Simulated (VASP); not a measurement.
# Si36BMo18 (a cell with a defect) in VASP: notebook, part 2 of 2

VASP 6.6.1.

### Step 3. Single point, PBE

The input, INCAR:

```
ALGO = Normal ; EDIFF = 1E-6
ENCUT = 520 ; GGA = PE
ISIF = 2 ; ISMEAR = 1
LASPH = True ; LCHARG = False
LREAL = Auto ; LUSENCCL = False
LWAVE = False ; NBANDS = 232
NELM = 60 ; PREC = Accurate
SIGMA = 0.1
```

The input, KPOINTS:

```
k-points
0
Gamma
  2 2 2
```

The input, POSCAR:

```
Si36BMo18
1.0
    9.6508102900      0.0000000000      0.0000000000
    0.0000000000      9.6508102900      0.0000000000
   -3.2169367600     -3.2169367600      7.8733419800
Si Mo B
36 18 1
Direct
    0.2235010452      0.2246228163      0.1657602329
    0.1494431445      0.0914059452      0.3633557398
    0.2228261649      0.2242651114      0.6711400335
    0.1114127157      0.1114825544      0.8346303281
    0.2224954718      0.5559877800      0.1648016818
    0.1146076233      0.4475608058      0.3329236818
    0.2208432706      0.5556018973      0.6640610827
    0.1097463163      0.4451453038      0.8325873583
    0.2256756460      0.8832320386      0.1631131994
    0.1129114087      0.7760896090      0.3355028915
    0.2230979935      0.8867778098      0.6680981232
    0.1114553986      0.7783484165      0.8346380758
    0.5518497534      0.2221930816      0.1645367372
    0.4477224634      0.1116046761      0.3355557280
    0.5560253598      0.2226733506      0.6650485922
    0.4447182660      0.1109205948      0.8350539093
    0.5526918536      0.5575777646      0.1646750520
    0.4452502728      0.4462357859      0.3344367623
    0.5556114650      0.5556713563      0.6656459243
    0.4399586673      0.4487379302      0.8300423145
    0.5544950392      0.8877069564      0.1655389799
    0.4468202898      0.7768129955      0.3348529769
    0.5603187730      0.8865095181      0.6704201359
    0.4451673072      0.7788885081      0.8347286345
    0.8482242598      0.2534114070      0.1492399292
    0.7761616122      0.1081916898      0.3346047976
    0.8884824370      0.2218463923      0.6648885585
    0.7788749655      0.1106241341      0.8320230490
    0.8875709050      0.5584906615      0.1643288204
    0.7729918947      0.4540265532      0.3394695679
    0.8894137149      0.5548541388      0.6649238676
    0.7772462575      0.4468980376      0.8317456573
    0.8871270165      0.8871239080      0.1672033303
    0.7777524544      0.7784198595      0.3350946786
    0.8896849880      0.8881889478      0.6667405040
    0.7791592654      0.7780070305      0.8351905730
    0.0011276729     -0.0009708038     -0.0005035981
    0.0010218037     -0.0023581197      0.5031131647
   -0.0003020541      0.3357945950     -0.0028412331
   -0.0003454363      0.3296499635      0.4933088147
    0.0003268532      0.6677457337      0.0003342926
   -0.0002027196      0.6658319248      0.4993876819
    0.3337168310      0.0003697956      0.0018613443
    0.3440963498     -0.0064927612      0.5071155311
    0.3318844450      0.3338786816     -0.0012571536
    0.3355794877      0.3353938038      0.5012010160
    0.3327902655      0.6661266283     -0.0010840378
    0.3342884234      0.6661550650      0.5003546156
    0.6657808096     -0.0008349260     -0.0002324299
    0.6680947404      0.0002154840      0.5016273915
    0.6551567660      0.3407674133     -0.0082713288
    0.6667443084      0.3338206571      0.4981723149
    0.6661592755      0.6681695731     -0.0003019048
    0.6666515796      0.6681167416      0.5009044457
   -0.0016832775      0.1619221558      0.2390653175
```

Potentials or basis: VASP PAW PBE potentials, release 64 (Si, Mo_sv, B).

On the command line:

```bash
$ cat potpaw_PBE.64/Si/POTCAR potpaw_PBE.64/Mo_sv/POTCAR potpaw_PBE.64/B/POTCAR > POTCAR
$ mpirun -np 1 vasp_std > vasp.out
```

OUTCAR:

```text
EDIFF = 1E-6
   ENCUT = 520
   GGA = PE
   ISIF = 2
   ISMEAR = 1
   LASPH = True
   LREAL = Auto
   NELM = 60
   PREC = Accurate

 ion  position               nearest neighbor table
   1  0.224  0.225  0.166-  45 2.60   4 2.61  55 2.62   6 2.62  18 2.62  43 2.62  46 2.64  39 2.64
                            37 2.65  14 2.66   2 2.82
   2  0.149  0.091  0.363-  55 1.80  44 2.29   3 2.46   9 2.50  38 2.57  46 2.58  33 2.79   1 2.82
                            40 2.84  37 2.89  10 2.97  14 2.99
   3  0.223  0.224  0.671-   2 2.46  45 2.58   8 2.61  20 2.61   4 2.61  16 2.63  40 2.64  38 2.65
                            46 2.66  44 2.73
   4  0.111  0.111  0.835-   1 2.61  38 2.61   3 2.61  37 2.62  45 2.62  39 2.63  43 2.63  35 2.63
                            27 2.64  11 2.64
   5  0.222  0.556  0.165-   6 2.60  47 2.61  45 2.61   8 2.62  39 2.62  10 2.62  41 2.62  22 2.63
                            18 2.63  48 2.64
   6  0.115  0.448  0.333-  48 2.59   5 2.60   7 2.61   1 2.62  42 2.62  46 2.63  40 2.64  39 2.64
                            29 2.66  25 2.77
   7  0.221  0.556  0.664-  20 2.58  42 2.61   6 2.61  48 2.61  46 2.62  12 2.63  47 2.64   8 2.64
                            40 2.64  24 2.64
   8  0.110  0.445  0.833-  39 2.59   3 2.61  31 2.61   5 2.62  41 2.62  47 2.62  45 2.62  27 2.63
                             7 2.64  40 2.67
[... 384 lines left out ...]
      6     -48.5522      2.00000
[... 1701 lines left out ...]
    210      13.7680     -0.00000
    211      13.8201     -0.00000
 [bands above 211 left out]

------------------------ aborting loop because EDIFF is reached ----------------------------------------

  FORCE on cell =-STRESS in cart. coord.  units (eV):
  Direction    XX          YY          ZZ          XY          YZ          ZX
  --------------------------------------------------------------------------------------
  -------------------------------------------------------------------------------------
  Total       16.6819106     16.8446083     16.2655718     -6.1617387     -6.4735758      6.6103618
  in kB       36.4476641     36.8031359     35.5380214    -13.4625456    -14.1438666     14.4427250
  external PRESSURE =      36.2629405 kB  Pullay stress =       0.0000000 kB

 VOLUME and BASIS-vectors are now :
 -----------------------------------------------------------------------------
  energy-cutoff  :      520.00
  volume of cell :      733.31
      direct lattice vectors                 reciprocal lattice vectors
     9.650810290  0.000000000  0.000000000     0.103618242 -0.000000000  0.042336956
     0.000000000  9.650810290  0.000000000    -0.000000000  0.103618242  0.042336956
    -3.216936760 -3.216936760  7.873341980     0.000000000  0.000000000  0.127010868

 POSITION                                       TOTAL-FORCE (eV/Angst)
 -----------------------------------------------------------------------------------
      1.62373      1.63455      1.30509         0.000964      0.000309      0.004971
      0.27336     -0.28675      2.86082        -0.006439      0.001303     -0.030421
     -0.00856      0.00532      5.28412        -0.001853      0.001586     -0.000270
     -1.60973     -1.60906      6.57133        -0.001288     -0.001213     -0.004070
      1.61711      4.83558      1.29754        -0.000035     -0.001802      0.004336
      0.03506      3.24833      2.62122         0.000341     -0.001090     -0.007364
[... 47 lines left out ...]
      4.82235      4.83649      3.94379        -0.001761     -0.001178      0.002884
      8.86551      0.79362      1.88224         0.009579     -0.008453      0.018598
 -----------------------------------------------------------------------------------
    total drift:                               -0.008511     -0.010103     -0.004931

  FREE ENERGIE OF THE ION-ELECTRON SYSTEM (eV)
  ---------------------------------------------------
  free  energy   TOTEN  =      -420.3622071622 eV

  energy  without entropy=     -420.3668540135  energy(sigma->0) =     -420.36375611
```

Run time: 5 min. Hardware: 1 × NVIDIA H100 80GB with 1 thread of AMD EPYC 7R13 (Zen 3), shared host; peak memory 2.2 GiB.

What came out:

| Property | Result |
| --- | --- |
| Free energy | -420.3622 eV |
| Pressure | 3.6 GPa |
| Largest force | 0.031 eV/Å |
| Band gap on the k mesh | zero (an odd number of electrons rules out a gap without spin polarisation) |

Forces on the atoms (eV/Å):
```
Si   0.001  0.000  0.005
Si  -0.006  0.001 -0.030
Si  -0.002  0.002  0.000
Si  -0.001 -0.001 -0.004
Si   0.000 -0.002  0.004
Si   0.000 -0.001 -0.007
Si   0.001 -0.003  0.002
Si  -0.001  0.001 -0.004
Si   0.002 -0.002  0.002
Si  -0.004  0.003 -0.006
Si   0.001  0.003  0.006
Si   0.000 -0.003 -0.002
Si   0.006  0.003  0.005
Si  -0.003 -0.001 -0.006
Si  -0.001  0.001  0.002
Si  -0.001 -0.002 -0.004
Si   0.002 -0.002  0.008
Si  -0.002  0.000 -0.005
Si  -0.002  0.000  0.001
Si   0.002 -0.001 -0.006
Si   0.003  0.003  0.004
Si  -0.002  0.001 -0.006
Si   0.001 -0.001  0.007
Si   0.000 -0.001 -0.004
Si   0.019 -0.011  0.011
Si   0.002  0.003 -0.008
Si   0.005  0.000  0.005
Si  -0.004  0.000 -0.001
Si   0.002 -0.005  0.005
Si   0.002 -0.004 -0.012
Si  -0.001  0.001  0.004
Si   0.003 -0.001 -0.003
Si   0.001  0.004  0.004
Si  -0.002  0.000 -0.004
Si   0.000  0.004  0.003
Si   0.000  0.000 -0.004
Mo  -0.001  0.003  0.003
Mo   0.001  0.002 -0.001
Mo  -0.008 -0.002  0.004
Mo  -0.006  0.002 -0.002
Mo   0.002  0.002 -0.001
Mo  -0.002 -0.001  0.000
Mo  -0.006  0.000  0.001
Mo  -0.003  0.005  0.011
Mo  -0.006 -0.004  0.002
Mo   0.000  0.000 -0.005
Mo  -0.001  0.002 -0.001
Mo   0.000 -0.003  0.001
Mo   0.003  0.004  0.006
Mo   0.004  0.002  0.001
Mo  -0.006  0.003 -0.003
Mo   0.002  0.000  0.001
Mo   0.001  0.006  0.000
Mo  -0.002 -0.001  0.003
B    0.010 -0.008  0.019
```

Stress tensor (GPa, compression positive):
```
 3.64 -1.35  1.44
-1.35  3.68 -1.41
 1.44 -1.41  3.55
```

Caveat: the k points lie up to 0.40 Å⁻¹ apart, too coarse for converged energies and pressures of a metal; an odd number of electrons without spin polarisation forces a metal; a magnetic or distorted state may lie lower.

### Step 4. Single point, PBE

The input, INCAR:

```
SYSTEM = Si36BMo18
ALGO = Normal ; EDIFF = 1E-6
ENCUT = 520 ; GGA = PE
ISIF = 2 ; ISMEAR = 1
LASPH = .TRUE. ; LCHARG = .FALSE.
LREAL = Auto ; LUSENCCL = .FALSE.
LWAVE = .FALSE. ; NBANDS = 232
NELM = 60 ; PREC = Accurate
SIGMA = 0.1
```

The input, KPOINTS:

```
k-points
0
G
  2 2 2
  0 0 0
```

The input, POSCAR:

```
Si36BMo18
1.0
    9.6508102900      0.0000000000      0.0000000000
    0.0000000000      9.6508102900      0.0000000000
   -3.2169367600     -3.2169367600      7.8733419800
Si Mo B
36 18 1
Direct
    0.2224843656      0.2236944195      0.1649735275
    0.1509613828      0.1033307709      0.3543118039
    0.2222779613      0.2227358503      0.6697612035
    0.1109907114      0.1106223485      0.8343450617
    0.2221527653      0.5555087119      0.1651183199
    0.1145040418      0.4468163455      0.3338520042
    0.2206398967      0.5553192555      0.6641628184
    0.1105879196      0.4451339217      0.8319771981
    0.2253163627      0.8833553055      0.1633561711
    0.1130002088      0.7766482142      0.3360649146
    0.2222042374      0.8868582724      0.6674047709
    0.1112016458      0.7781600469      0.8345948921
    0.5523923383      0.2219164607      0.1642228933
    0.4475870338      0.1109940532      0.3350083112
    0.5556049951      0.2221371408      0.6653790745
    0.4449051381      0.1103391376      0.8352679227
    0.5523924165      0.5566572397      0.1646275499
    0.4448009986      0.4456117078      0.3342642815
    0.5556301905      0.5562715874      0.6658429182
    0.4401488400      0.4477077908      0.8308991298
    0.5540469961      0.8870859745      0.1651221303
    0.4461811348      0.7766713117      0.3350931544
    0.5589914207      0.8865726191      0.6700262752
    0.4454023103      0.7790227944      0.8351246544
    0.8670420539      0.2608367898      0.1535026680
    0.7713517820      0.1100258613      0.3368420941
    0.8886326429      0.2217868748      0.6650898708
    0.7785778289      0.1108151430      0.8322448100
    0.8874540781      0.5588337960      0.1646768302
    0.7730162183      0.4525749386      0.3385397213
    0.8892119138      0.5543690454      0.6648093038
    0.7767686661      0.4463402457      0.8318618722
    0.8876810278      0.8800382498      0.1656775488
    0.7774482247      0.7780834046      0.3354990812
    0.8903826707      0.8887427048      0.6667464735
    0.7793339911      0.7776713328      0.8347060266
    0.0030833138      0.0015073839      0.0013206590
    0.0006030327     -0.0011833458      0.5017362398
   -0.0005990997      0.3362770694     -0.0025088457
   -0.0002756257      0.3301617059      0.4929083494
    0.0003651484      0.6674754538      0.0004286617
   -0.0006934763      0.6659804927      0.4992663865
    0.3340944133     -0.0004326267      0.0012160021
    0.3406212247     -0.0051811380      0.5051721378
    0.3318077962      0.3333318133     -0.0014068994
    0.3355405317      0.3343119302      0.5003555047
    0.3323889000      0.6658999631     -0.0011861545
    0.3342851200      0.6664489388      0.5006788744
    0.6706048748      0.0017612434      0.0028080833
    0.6679334859     -0.0001813983      0.5012067315
    0.6574365265      0.3386915810     -0.0062456324
    0.6668147266      0.3333939149      0.4985035592
    0.6663218259      0.6680910038      0.0001972479
    0.6668711294      0.6680379744      0.5016209140
   -0.0498485799      0.1175739423      0.2377310683
```

On the command line:

```bash
$ cat potpaw_PBE.64/Si/POTCAR potpaw_PBE.64/Mo_sv/POTCAR potpaw_PBE.64/B/POTCAR > POTCAR
$ mpirun -np 1 vasp_std > vasp.out
```

Run time: 5 min. Hardware: 1 × NVIDIA H100 80GB with 1 thread of AMD EPYC 7R13 (Zen 3), shared host; peak memory 2.2 GiB.

Results (log left out):

| Quantity | Value |
| --- | --- |
| Free energy | -421.8720 eV |
| Pressure | 2.9 GPa |
| Largest force | 2.951 eV/Å |
| Band gap on the k mesh | zero (an odd number of electrons rules out a gap without spin polarisation) |

Forces on the atoms (eV/Å):
```
Si  -0.009 -0.001 -0.021
Si   0.231  0.718 -0.354
Si   0.023 -0.015 -0.047
Si   0.009 -0.007 -0.013
Si   0.006  0.004  0.019
Si   0.006 -0.021  0.031
Si   0.016  0.013  0.008
Si   0.072  0.040 -0.024
Si   0.006  0.031  0.014
Si   0.020  0.051  0.017
Si  -0.004  0.047 -0.018
Si   0.016  0.021 -0.003
Si   0.063  0.023 -0.002
Si   0.026  0.011 -0.024
Si   0.002  0.003  0.017
Si   0.032  0.000  0.007
Si   0.015 -0.011  0.008
Si   0.008  0.003 -0.008
Si   0.024  0.056  0.012
Si   0.023 -0.030  0.028
Si   0.015  0.012 -0.009
Si  -0.010  0.023  0.006
Si  -0.029  0.041 -0.004
Si   0.033  0.031  0.013
Si   0.837  0.303  0.180
Si  -0.225  0.081  0.076
Si   0.034  0.026  0.014
Si   0.008  0.035  0.011
Si   0.018  0.037  0.021
Si   0.046 -0.023 -0.040
Si   0.020  0.011  0.003
Si   0.004  0.002  0.002
Si   0.074 -0.269 -0.049
Si   0.008  0.010  0.014
Si   0.060  0.061  0.008
Si   0.042  0.024 -0.019
Mo   0.091  0.116  0.070
Mo   0.030  0.110 -0.053
Mo   0.002  0.049  0.016
Mo   0.034  0.063 -0.012
Mo   0.031  0.021  0.006
Mo   0.006  0.038 -0.002
Mo   0.051  0.003 -0.022
Mo  -0.107  0.122 -0.065
Mo   0.025  0.006 -0.004
Mo   0.042 -0.006 -0.031
Mo   0.009  0.023 -0.002
Mo   0.021  0.035  0.015
Mo   0.203  0.101  0.119
Mo   0.030  0.021 -0.012
Mo   0.100 -0.094  0.071
Mo   0.028  0.009  0.016
Mo   0.027  0.022  0.021
Mo   0.025  0.014  0.031
B   -2.170 -1.999 -0.035
```

Stress tensor (GPa, compression positive):
```
 2.96 -0.70  0.60
-0.70  3.25 -0.96
 0.60 -0.96  2.45
```

Levels at points of the mesh, in eV from the Fermi level:
```
           k point  band 197  band 198  band 199  band 200  band 201  band 202
(0.00, 0.00, 0.00)     -0.93     -0.92     -0.03      0.06      0.09      0.12
(0.50, 0.00, 0.00)     -0.85     -0.84     -0.29     -0.20      0.25      0.43
(0.00, 0.50, 0.00)     -0.86     -0.85     -0.34     -0.22      0.31      0.44
(0.50, 0.50, 0.00)     -1.12     -1.09     -0.63     -0.55      0.13      0.31
(0.00, 0.00, 0.50)     -0.24      0.04      0.05      0.38      0.44      0.47
(0.50, 0.00, 0.50)     -0.93     -0.87     -0.06      0.16      0.25      0.27
(0.00, 0.50, 0.50)     -0.89     -0.86     -0.09      0.17      0.23      0.27
(0.50, 0.50, 0.50)     -1.30     -1.27     -0.33     -0.25     -0.20     -0.13
```

Caveat: the k points lie up to 0.40 Å⁻¹ apart, too coarse for converged energies and pressures of a metal; an odd number of electrons without spin polarisation forces a metal; a magnetic or distorted state may lie lower.

### Step 5. The runs side by side

```csv
cell,gap on the mesh (eV),pressure (GPa),largest force (eV/Å)
"as given, atomic positions A",none,2.9,2.96
"as given, atomic positions B",none,3.6,0.03
"as given, atomic positions C",none,2.9,2.95
```

Alike in all rows: task single point; level PBE; potentials or basis VASP PAW PBE potentials, release 64 (Si, Mo_sv, B); no spin polarisation; k mesh 2 × 2 × 2; cutoff (eV) 520; smearing methfessel-paxton 0.1 eV.

Caveats: all runs use coarse meshes; an odd number of electrons without spin polarisation forces a metal; a magnetic or distorted state may lie lower.

Total energies depend on the potentials used, so only differences within one code and one set of settings carry meaning.
